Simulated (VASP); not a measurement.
# Pb (Fm-3m) in VASP: further runs

Pb is run at these levels: PBE; tasks: single point.

Everything below comes from runs of VASP 6.6.1. Logs are shortened: lines on timing, memory, paths and dates and some standing lists are left out, and cuts for length are marked.

### 1 The cell of the first run

Symmetry: Fm-3m, No. 225, cubic system. Conventional cell: a = 4.963 Å, b = 4.963 Å, c = 4.963 Å, α = 90.00°, β = 90.00°, γ = 90.00°. Pb (site symmetry m-3m) has 12 Pb at 3.51 Å within 4.6 Å.

### 2 Single point, PBE (30.56 Å³/atom)

Contents of INCAR:

```
SYSTEM = Pb
  PREC = Accurate
  ENCUT = 500
  EDIFF = 1E-6
  ISMEAR = 0
  SIGMA = 0.05
  LREAL = .False.
  LASPH = .True.
  NELM = 120
  ALGO = Normal
  ISIF = 2
  LWAVE = .False.
  LCHARG = .True.
  GGA = PE
  LELF = .True.
  LVHAR = .True.
  NBANDS = 13
  GGA_COMPAT = .False.
```

Contents of KPOINTS:

```
regular mesh
0
Gamma
  16 16 16
  0 0 0
```

Contents of POSCAR:

```
Pb
1.0
    0.0000000000      2.4815302012      2.4815302012
    2.4815302012      0.0000000000      2.4815302012
    2.4815302012      2.4815302012      0.0000000000
Pb
1
Direct
    0.0000000000      0.0000000000      0.0000000000
```

Potentials or basis: VASP PAW PBE potentials, release 64 (Pb_d).

Started as:

```bash
cat potpaw_PBE.64/Pb_d/POTCAR > POTCAR
mpirun -np 1 vasp_std > vasp.out
```

OUTCAR:

```text
SYSTEM = Pb
   PREC = Accurate
   ENCUT = 500
   EDIFF = 1E-6
   ISMEAR = 0
   LREAL = .False.
   LASPH = .True.
   NELM = 120
   ISIF = 2
   GGA = PE

 ion  position               nearest neighbor table
   1  0.000  0.000  0.000-

  LATTYP: Found a face centered cubic cell.
 ALAT       =     4.9630604024

  Lattice vectors:

 A1 = (   0.0000000000,   2.4815302012,   2.4815302012)
 A2 = (   2.4815302012,   0.0000000000,   2.4815302012)
 A3 = (   2.4815302012,   2.4815302012,   0.0000000000)

Analysis of symmetry for initial positions (statically):
=====================================================================
 Subroutine PRICEL returns:
 Original cell was already a primitive cell.

 Routine SETGRP: Setting up the symmetry group for a
 face centered cubic supercell.

 Subroutine GETGRP returns: Found 48 space group operations
 (whereof 48 operations were pure point group operations)
 out of a pool of 48 trial point group operations.

The static configuration has the point symmetry O_h .

Analysis of symmetry for dynamics (positions and initial velocities):
=====================================================================
 Subroutine PRICEL returns:
 Original cell was already a primitive cell.

 Routine SETGRP: Setting up the symmetry group for a
 face centered cubic supercell.

 Subroutine GETGRP returns: Found 48 space group operations
 (whereof 48 operations were pure point group operations)
 out of a pool of 48 trial point group operations.

The dynamic configuration has the point symmetry O_h .

 Subroutine INISYM returns: Found 48 space group operations
 (whereof 48 operations are pure point group operations),
 and found     1 'primitive' translations

----------------------------------------------------------------------------------------

                                     Primitive cell

  volume of cell :      30.5625

  direct lattice vectors                    reciprocal lattice vectors
     0.000000000  2.481530201  2.481530201    -0.201488581  0.201488581  0.201488581
     2.481530201  0.000000000  2.481530201     0.201488581 -0.201488581  0.201488581
     2.481530201  2.481530201  0.000000000     0.201488581  0.201488581 -0.201488581

  length of vectors
     3.509413666  3.509413666  3.509413666     0.348988460  0.348988460  0.348988460

  position of ions in fractional coordinates (direct lattice)
     0.000000000  0.000000000  0.000000000

  ion indices of the primitive-cell ions
   primitive index   ion index
                 1           1

----------------------------------------------------------------------------------------

 KPOINTS: regular mesh

Automatic generation of k-mesh.
 Grid dimensions read from file:
 generate k-points for:   16   16   16

 Generating k-lattice:

  Cartesian coordinates                     Fractional coordinates (reciprocal lattice)
    -0.012593036  0.012593036  0.012593036     0.062500000  0.000000000  0.000000000
     0.012593036 -0.012593036  0.012593036     0.000000000  0.062500000  0.000000000
     0.012593036  0.012593036 -0.012593036     0.000000000  0.000000000  0.062500000

  Length of vectors
     0.021811779  0.021811779  0.021811779

  Shift w.r.t. Gamma in fractional coordinates (k-lattice)
     0.000000000  0.000000000  0.000000000

 Subroutine IBZKPT returns following result:
 ===========================================

 Found    145 irreducible k-points:

 Following reciprocal coordinates:
            Coordinates               Weight
  0.000000  0.000000  0.000000      1.000000
  0.062500  0.000000  0.000000      8.000000
  0.125000  0.000000  0.000000      8.000000
  0.187500  0.000000  0.000000      8.000000
  0.250000  0.000000  0.000000      8.000000
  0.312500  0.000000  0.000000      8.000000
[... 16 lines left out ...]
 -0.125000  0.062500  0.000000     24.000000
 -0.062500  0.062500  0.000000     12.000000
 [... further k-points ...]
   k-points           NKPTS =    145   k-points in BZ     NKDIM =    145   number of bands    NBANDS=     13
   number of dos      NEDOS =    301   number of ions     NIONS =      1
   total plane-waves  NPLWV =  21952
   dimension x,y,z NGX =    28 NGY =   28 NGZ =   28
   dimension x,y,z NGXF=    56 NGYF=   56 NGZF=   56
   ions per type =               1
   NGX,Y,Z   is equivalent  to a cutoff of  13.26, 13.26, 13.26 a.u.
   NGXF,Y,Z  is equivalent  to a cutoff of  26.53, 26.53, 26.53 a.u.
 SYSTEM =  Pb
   PREC   = accura    normal or accurate (medium, high low for compatibility)
   ISTART =      0    job   : 0-new  1-cont  2-samecut
   ICHARG =      2    charge: 1-file 2-atom 10-const
   ISPIN  =      1    spin polarized calculation?
   LNONCOLLINEAR =      F non collinear calculations
   LSORBIT =      F    spin-orbit coupling
   LASPH  =      T    aspherical Exc in radial PAW
   ENCUT  =  500.0 eV  36.75 Ry    6.06 a.u.   6.40  6.40  6.40*2*pi/ulx,y,z
   NELM   =    120;   NELMIN=  2; NELMDL= -5     # of ELM steps
   EDIFF  = 0.1E-05   stopping-criterion for ELM
   LREAL  =      F    real-space projection
   EDIFFG = 0.1E-04   stopping-criterion for IOM
   NSW    =      0    number of steps for IOM
   IBRION =     -1    ionic relax: 0-MD 1-quasi-New 2-CG
   NFREE  =      0    steps in history (QN), initial steepest desc. (CG)
   ISIF   =      2    stress and relaxation
   ISYM   =      2    0-nonsym 1-usesym 2-fastsym
   POTIM  = 0.5000    time-step for ionic-motion
   TEBEG  =    0.0;   TEEND  =   0.0 temperature during run
   PSTRESS=    0.0 pullay stress
   NELECT =      14.0000    total number of electrons
   NUPDOWN=      -1.0000    fix difference up-down
   EMIN   =  10.00;   EMAX   =-10.00  energy-range for DOS
   EFERMI =   0.00;   METHOD = LEGACY
   ISMEAR =     0;   SIGMA  =   0.05  broadening in eV -4-tet -1-fermi 0-gaus
   EFERMI_NEDOS =   21; number of points for ismear=-14 and -15
   IALGO  =     38    algorithm
   IMIX   =      4    mixing-type and parameters
     AMIX     =   0.40;   BMIX     =  1.00
     AMIX_MAG =   1.60;   BMIX_MAG =  1.00
  volume/ion in A,a.u.               =      30.56       206.25
  Fermi-wavevector in a.u.,A,eV,Ry     =   1.261986  2.384808 21.668764  1.592609
  Thomas-Fermi vector in A             =   2.395417
   LORBIT       =      0    0 simple, 1 ext, 2 COOP (PROOUT), +10 PAW based schemes
   GGA     = PE    functional components
   LHFCALC =     F    Hartree Fock is set to
   AEXX    =    0.0000 exact exchange contribution
   IVDW    =     0    specifies the selected vdW correction
   LEPSILON=     F    determine dielectric tensor
   LRPA    =     F    only Hartree local field effects (RPA)
 non-spin polarized calculation
 Gauss-broadening in eV      SIGMA  =   0.05
  energy-cutoff  :      500.00
  volume of cell :       30.56
 maximum number of plane-waves:       791
 NGX is ok and might be reduce to    28

 number of electron      14.0000000 magnetization

 Free energy of the ion-electron system (eV)
  ---------------------------------------------------
  ext. energy  EPLUGINS =         0.00000000
  ---------------------------------------------------
  free energy    TOTEN  =        -3.55735353 eV

  energy without entropy =       -3.55672560  energy(sigma->0) =       -3.55703956

 E-fermi :   7.2725     XC(G=0): -10.1479

 val. band max:        7.2519461867   @ k =  -0.4375   0.3750   0.1875
 cond. band min:       7.3024266961   @ k =  -0.3125   0.3125   0.1250
 fundamental gap:      0.0504805094
 Fermi energy:         7.2725269226

 k-point     1 :       0.0000    0.0000    0.0000
  band No.  band energies     occupation
      1      -9.8764      2.00000
      2      -9.8764      2.00000
      3      -9.8764      2.00000
      4      -9.7398      2.00000
      5      -9.7398      2.00000
      6      -4.5082      2.00000
      7      14.5489      0.00000
      8      14.5489      0.00000
      9      14.5489      0.00000
     10      16.9519      0.00000
     11      18.4328      0.00000
     12      19.6192      0.00000
     13      19.6192      0.00000

 k-point     2 :       0.0625    0.0000    0.0000
  band No.  band energies     occupation
      1      -9.8765      2.00000
      2      -9.8708      2.00000
      3      -9.8708      2.00000
      4      -9.7403      2.00000
      5      -9.7403      2.00000
      6      -4.4336      2.00000
      7      13.5999      0.00000
      8      14.4538      0.00000
      9      14.4538      0.00000
     10      16.7551      0.00000
     11      18.8772      0.00000
     12      19.7879      0.00000
     13      19.7879      0.00000

 k-point     3 :       0.1250    0.0000    0.0000
  band No.  band energies     occupation
      1      -9.8772      2.00000
      2      -9.8570      2.00000
      3      -9.8570      2.00000
      4      -9.7393      2.00000
      5      -9.7393      2.00000
      6      -4.2097      2.00000
      7      11.7675      0.00000
      8      14.2038      0.00000
      9      14.2038      0.00000
     10      16.4899      0.00000
     11      19.5983      0.00000
     12      20.2264      0.00000
     13      20.2264      0.00000
[... 305 lines left out ...]
 k-point    23 :      -0.1250    0.0625    0.0000
  band No.  band energies     occupation
      1      -9.8804      2.00000
      2      -9.8487      2.00000
      3      -9.8439      2.00000
      4      -9.7504      2.00000
      5      -9.7253      2.00000
      6      -4.0357      2.00000
      7      11.0775      0.00000
      8      12.9577      0.00000
      9      14.5577      0.00000
     10      16.7574      0.00000
     11      19.2974      0.00000
     12      19.6639      0.00000
     13      19.8650      0.00000

 k-point    24 :      -0.0625    0.0625    0.0000
  band No.  band energies     occupation
      1      -9.8790      2.00000
      2      -9.8640      2.00000
      3      -9.8579      2.00000
      4      -9.7465      2.00000
      5      -9.7347      2.00000
      6      -4.3093      2.00000
      7      12.7562      0.00000
      8      13.6006      0.00000
      9      14.6260      0.00000
     10      16.7311      0.00000
     11      19.0497      0.00000
     12      19.7052      0.00000
     13      20.4573      0.00000

 [... further k-points ...]
[... 5 lines left out ...]
  --------------------------------------------------------------------------------------
  -------------------------------------------------------------------------------------
  Total        0.3500278      0.3500278      0.3500278     -0.0000000     -0.0000000     -0.0000000
  in kB       18.3495058     18.3495058     18.3495058     -0.0000000     -0.0000000     -0.0000000
  external PRESSURE =      18.3495058 kB  Pullay stress =       0.0000000 kB

 VOLUME and BASIS-vectors are now :
 -----------------------------------------------------------------------------
  energy-cutoff  :      500.00
  volume of cell :       30.56
      direct lattice vectors                 reciprocal lattice vectors
     0.000000000  2.481530201  2.481530201    -0.201488581  0.201488581  0.201488581
     2.481530201  0.000000000  2.481530201     0.201488581 -0.201488581  0.201488581
     2.481530201  2.481530201  0.000000000     0.201488581  0.201488581 -0.201488581

 POSITION                                       TOTAL-FORCE (eV/Angst)
 -----------------------------------------------------------------------------------
      0.00000      0.00000      0.00000         0.000000      0.000000      0.000000
 -----------------------------------------------------------------------------------
    total drift:                               -0.000000     -0.000000     -0.000000

  FREE ENERGIE OF THE ION-ELECTRON SYSTEM (eV)
  ---------------------------------------------------
  free  energy   TOTEN  =        -3.5573535275 eV

  energy  without entropy=       -3.5567255972  energy(sigma->0) =       -3.55703956
```

It took 52 s on 1 thread of Intel Xeon 8481C, shared host; peak memory 0.19 GiB.

What came out:

* Free energy: -3.5574 eV
* Pressure: 1.8 GPa
* Band gap on the k mesh: zero (bands 7 and 8 overlap by 9.03 eV)

Levels at points of the mesh, in eV from the Fermi level:
| k point | band 5 | band 6 | band 7 | band 8 | band 9 | band 10 |
| --- | --- | --- | --- | --- | --- | --- |
| (0.00, 0.00, 0.00) | -17.01 | -11.78 | 7.28 | 7.28 | 7.28 | 9.68 |
| (0.50, 0.00, 0.00) | -16.88 | -8.20 | -4.25 | 5.46 | 5.46 | 9.16 |
| (0.50, 0.50, 0.00) | -16.85 | -6.81 | -3.32 | 1.96 | 1.96 | 5.28 |

Caveat: spin-orbit coupling is left out, which moves the levels of the heavy elements.

### 3 Single point, PBE (33.11 Å³/atom)

This run uses another cell than the first one, of 33.11 Å³/atom.

Contents of INCAR:

```
PREC = Accurate ; ENCUT = 500
EDIFF = 1E-6 ; ISMEAR = 0
SIGMA = 0.05 ; LREAL = False
LASPH = True ; NELM = 120
ALGO = Normal ; ISIF = 2
LWAVE = False ; LCHARG = True
GGA = PE ; LELF = True
LVHAR = True ; NBANDS = 13
GGA_COMPAT = False
```

Contents of KPOINTS:

```
Automatic mesh
0
Gamma
  16 16 16
```

Contents of POSCAR:

```
Pb
1.0
    0.0000000000      2.5486308389      2.5486308389
    2.5486308389      0.0000000000      2.5486308389
    2.5486308389      2.5486308389      0.0000000000
Pb
1
Direct
    0.0000000000      0.0000000000      0.0000000000
```

Potentials or basis: VASP PAW PBE potentials, release 64 (Pb_d).

Started as:

```bash
cat potpaw_PBE.64/Pb_d/POTCAR > POTCAR
mpirun -np 1 vasp_std > vasp.out
```

It took 33 s on 1 thread of Intel Xeon 8481C, shared host; peak memory 0.2 GiB.

Results (log left out):

```
Free energy            : -3.5591 eV
Pressure               : -1.4 GPa
Band gap on the k mesh : zero (bands 7 and 8 overlap by 8.24 eV)
```

Levels at points of the mesh, in eV from the Fermi level:
| k point | band 4 | band 5 | band 6 | band 7 | band 8 | band 9 | band 10 | band 11 |
| --- | --- | --- | --- | --- | --- | --- | --- | --- |
| (0.00, 0.00, 0.00) | -17.00 | -17.00 | -11.27 | 6.66 | 6.66 | 6.66 | 9.61 | 10.16 |
| (0.50, 0.00, 0.00) | -16.90 | -16.90 | -8.14 | -3.87 | 5.02 | 5.02 | 8.64 | 9.09 |
| (0.50, 0.50, 0.00) | -16.87 | -16.87 | -6.93 | -3.02 | 1.87 | 1.87 | 5.05 | 6.31 |

Caveat: spin-orbit coupling is left out, which moves the levels of the heavy elements.

### 4 Single point, PBE (32.47 Å³/atom)

This run uses another cell than the first one, of 32.47 Å³/atom.

Contents of INCAR:

```
SYSTEM = Pb
PREC = Accurate
ENCUT = 500
EDIFF = 1E-6
ISMEAR = 0
SIGMA = 0.05
LREAL = .FALSE.
LASPH = .TRUE.
NELM = 120
ALGO = Normal
ISIF = 2
LWAVE = .FALSE.
LCHARG = .FALSE.
GGA = PE
NBANDS = 13
GGA_COMPAT = .FALSE.
```

Contents of KPOINTS:

```
Automatic mesh
0
G
  16 16 16
  0 0 0
```

Contents of POSCAR:

```
Pb
1.0
    0.0000000000      2.5321876016      2.5321876016
    2.5321876016      0.0000000000      2.5321876016
    2.5321876016      2.5321876016      0.0000000000
Pb
1
Direct
    0.0000000000      0.0000000000      0.0000000000
```

Potentials or basis: VASP PAW PBE potentials, release 64 (Pb_d).

Started as:

```bash
cat potpaw_PBE.64/Pb_d/POTCAR > POTCAR
mpirun -np 1 vasp_std > vasp.out
```

OUTCAR:

```text
SYSTEM = Pb
   PREC = Accurate
   ENCUT = 500
   EDIFF = 1E-6
   ISMEAR = 0
   LREAL = .FALSE.
   LASPH = .TRUE.
   NELM = 120
   ISIF = 2
   GGA = PE

 ion  position               nearest neighbor table
   1  0.000  0.000  0.000-

  LATTYP: Found a face centered cubic cell.
 ALAT       =     5.0643752032

  Lattice vectors:

 A1 = (   0.0000000000,   2.5321876016,   2.5321876016)
 A2 = (   2.5321876016,   0.0000000000,   2.5321876016)
 A3 = (   2.5321876016,   2.5321876016,   0.0000000000)

Analysis of symmetry for initial positions (statically):
=====================================================================
 Subroutine PRICEL returns:
 Original cell was already a primitive cell.

 Routine SETGRP: Setting up the symmetry group for a
 face centered cubic supercell.

 Subroutine GETGRP returns: Found 48 space group operations
 (whereof 48 operations were pure point group operations)
 out of a pool of 48 trial point group operations.

The static configuration has the point symmetry O_h .

Analysis of symmetry for dynamics (positions and initial velocities):
=====================================================================
[... 161 lines left out ...]
 fundamental gap:      0.0573681331
 Fermi energy:         6.6219006171

 k-point     1 :       0.0000    0.0000    0.0000
  band No.  band energies     occupation
      1     -10.4970      2.00000
      2     -10.4970      2.00000
      3     -10.4970      2.00000
      4     -10.3841      2.00000
      5     -10.3841      2.00000
      6      -4.7719      2.00000
      7      13.4242      0.00000
      8      13.4242      0.00000
      9      13.4242      0.00000
     10      16.2500      0.00000
     11      17.0140      0.00000
     12      18.5314      0.00000
     13      18.5314      0.00000
[... 354 lines left out ...]
  band No.  band energies     occupation
      1     -10.4987      2.00000
      2     -10.4866      2.00000
      3     -10.4813      2.00000
      4     -10.3893      2.00000
      5     -10.3797      2.00000
      6      -4.5856      2.00000
      7      11.7130      0.00000
      8      12.5775      0.00000
      9      13.4808      0.00000
     10      15.9463      0.00000
     11      17.7467      0.00000
     12      18.6233      0.00000
     13      19.4129      0.00000

 [... further k-points ...]
[... 5 lines left out ...]
  --------------------------------------------------------------------------------------
  -------------------------------------------------------------------------------------
  Total       -0.1604368     -0.1604368     -0.1604368      0.0000000     -0.0000000      0.0000000
  in kB       -7.9158378     -7.9158378     -7.9158378      0.0000000     -0.0000000      0.0000000
  external PRESSURE =      -7.9158378 kB  Pullay stress =       0.0000000 kB

 VOLUME and BASIS-vectors are now :
 -----------------------------------------------------------------------------
  energy-cutoff  :      500.00
  volume of cell :       32.47
      direct lattice vectors                 reciprocal lattice vectors
     0.000000000  2.532187602  2.532187602    -0.197457724  0.197457724  0.197457724
     2.532187602  0.000000000  2.532187602     0.197457724 -0.197457724  0.197457724
     2.532187602  2.532187602  0.000000000     0.197457724  0.197457724 -0.197457724

 POSITION                                       TOTAL-FORCE (eV/Angst)
 -----------------------------------------------------------------------------------
      0.00000      0.00000      0.00000         0.000000      0.000000     -0.000000
 -----------------------------------------------------------------------------------
    total drift:                               -0.000000     -0.000000     -0.000000

  FREE ENERGIE OF THE ION-ELECTRON SYSTEM (eV)
  ---------------------------------------------------
  free  energy   TOTEN  =        -3.5632868268 eV

  energy  without entropy=       -3.5622468732  energy(sigma->0) =       -3.56276685
```

It took 67 s on 1 thread of Intel Xeon 8481C, shared host; peak memory 0.19 GiB.

What came out:

```
Free energy            : -3.5633 eV
Pressure               : -0.8 GPa
Band gap on the k mesh : zero (bands 7 and 8 overlap by 8.43 eV)
```

Caveat: spin-orbit coupling is left out, which moves the levels of the heavy elements.

### 5 Summary

```tsv
cell	gap on the mesh (eV)	pressure (GPa)
a = 3.509 Å, angles 60.0°, 1 atom	none	1.8
a = 3.604 Å, angles 60.0°, 1 atom	none	-1.4
a = 3.581 Å, angles 60.0°, 1 atom	none	-0.8
```

Alike in all rows: task single point; level PBE; potentials or basis VASP PAW PBE potentials, release 64 (Pb_d); no spin polarisation; k mesh 16 × 16 × 16; cutoff (eV) 500; smearing gaussian 0.05 eV.

Caveats: spin-orbit coupling is left out, which moves the levels of the heavy elements.

Absolute energies hang on the potentials; compare differences alone.

The gap in the log of VASP goes by the Fermi energy; the results here count the filled bands.